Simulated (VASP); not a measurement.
Here is a VASP 6.6.1 calculation.

File INCAR:

```
PREC = Accurate
ENCUT = 520
EDIFF = 1E-6
ISMEAR = -1
SIGMA = 0.05
LREAL = False
LASPH = True
NELM = 100
ALGO = Normal
ISIF = 2
LWAVE = False
LCHARG = False
GGA = PE
NBANDS = 13
```

The input KPOINTS:

```
regular mesh
0
Gamma
  13 13 13
```

Contents of POSCAR:

```
Pb
1.0
    0.0000000000      2.4950158670      2.4950158670
    2.4950158670      0.0000000000      2.4950158670
    2.4950158670      2.4950158670      0.0000000000
Pb
1
Direct
    0.0000000000      0.0000000000      0.0000000000
```

Potentials or basis: VASP PAW PBE potentials, release 64 (Pb_d).

Run with:

```sh
$ cat potpaw_PBE.64/Pb_d/POTCAR > POTCAR
$ mpirun -np 1 vasp_std > vasp.out
```

Question: Estimate the pressure.

Answer: 1.2 GPa.

Question: What does it give for the band gap on the k mesh?

Answer: Zero (bands 7 and 8 overlap by 8.85 eV).

Caveat: spin-orbit coupling is left out, which moves the levels of the heavy elements.

Time and hardware: the PBE single point behind this took 13 s on one MPI rank of Intel Xeon 6975P-C (Granite Rapids). The host was shared, so the time is rough.
